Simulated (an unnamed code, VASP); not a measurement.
**Two plane-wave programs on CoSi4Ru3**

The input INCAR:

```
SYSTEM = CoSi4Ru3
PREC = Accurate ; ENCUT = 520
EDIFF = 1E-7 ; ISMEAR = 0
SIGMA = 0.1 ; LREAL = .False.
LASPH = .True. ; NELM = 150
ALGO = Normal ; ISIF = 2
LWAVE = .False. ; LCHARG = .False.
ISPIN = 2 ; MAGMOM = 0 0 0 0 0.68 0 0 0
LORBIT = 11 ; LMAXMIX = 4
GGA = PE ; NBANDS = 48
```

File KPOINTS:

```
regular mesh
0
Gamma
  4 4 6
  0 0 0
```

File POSCAR:

```
CoSi4Ru3
1.0
    5.7951859000      0.0000000000      0.0000000000
    0.0000000000      5.7951859000      0.0000000000
    0.0000000000      0.0000000000      2.9240510000
Si Co Ru
4 1 3
Direct
    0.7446370000      0.7446370000      0.5000000000
    0.7446370000      0.2553630000      0.5000000000
    0.2553630000      0.7446370000      0.5000000000
    0.2553630000      0.2553630000      0.5000000000
    0.5000000000      0.5000000000      0.0000000000
    0.0000000000      0.0000000000      0.0000000000
    0.0000000000      0.5000000000      0.0000000000
    0.5000000000      0.0000000000      0.0000000000
```

Input for the unnamed code:

```yaml
crystal:
  lattice:
    - [5.7951859, 0.0, 0.0]
    - [0.0, 5.7951859, 0.0]
    - [0.0, 0.0, 2.924051]
  atoms:
    - { symbol: Si, position: [0.744637, 0.744637, 0.5] }
    - { symbol: Si, position: [0.744637, 0.255363, 0.5] }
    - { symbol: Si, position: [0.255363, 0.744637, 0.5] }
    - { symbol: Si, position: [0.255363, 0.255363, 0.5] }
    - { symbol: Co, position: [0.5, 0.5, 0.0], spin: 0.68 }
    - { symbol: Ru, position: [0.0, 0.0, 0.0] }
    - { symbol: Ru, position: [0.0, 0.5, 0.0] }
    - { symbol: Ru, position: [0.5, 0.0, 0.0] }
basis:
  ecutwfc: 420
kpoints:
  mp_grid: { grid: [4, 4, 6] }
hamiltonian:
  xc: pbe
scf:
  occupations: { method: gaussian, width: 0.1 }
  lower_state_search: "off"
output:
  forces: true
  stress: true
  eigenvalues: true
  populations: true
magnetization:
  spin_polarized: true
```

Alike in both runs: task single point; functional PBE; k mesh 4 × 4 × 6; occupations gaussian, width 0.1 eV; collinear spin.

```csv
,VASP,unnamed code
version,VASP 6.6.1,unnamed code
potentials or method,"VASP PAW PBE potentials, release 64 (Si, Co, Ru_pv)","scalar-relativistic, plane waves, PAW"
plane-wave cutoff (eV),520,420
valence electrons in the cell,67,81
```

|  | VASP | unnamed code | unnamed code less VASP |
| --- | --- | --- | --- |
| gap on the k mesh at the Fermi level (eV) | none | none | - |
| pressure (GPa) | 0.0 | 0.2 | +0.27 |
| traceless stress, the component that is largest in VASP (GPa) | 0.18 | 0.41 | +0.226 |
| rms of the force components (eV/Å) | 0.050 | 0.031 | -0.0189 |
| net moment per atom (μB) | 0.00 | 0.07 | +0.065 |
| size of the moment on the site where the two differ most (μB) | 0.00 | 0.49 | +0.489 |

Site moments also hang on the region over which each program counts them. Atom by atom the forces differ by 0.019 eV/Å (rms over components). A gap of «none» marks a metal or a gap that the smearing closes. VASP's potentials hold 67 valence electrons a cell and the unnamed code's 81, so a difference there can come from the potentials and not from the codes.

How long it took:

- unnamed code: 5.5 s of wall time on 4 threads of an Intel Xeon 6975P-C (Granite Rapids), started by `dft run input.yaml --threads 4 --pin off --max-ram 8192MiB --backend cpu --events-out ev --progress --plain --runs-dir out`.

Each time is that of a single run on a shared host, so it is rough. A time includes anything else that the run computed. The unnamed code was a development build. These times show the scale of the cost.
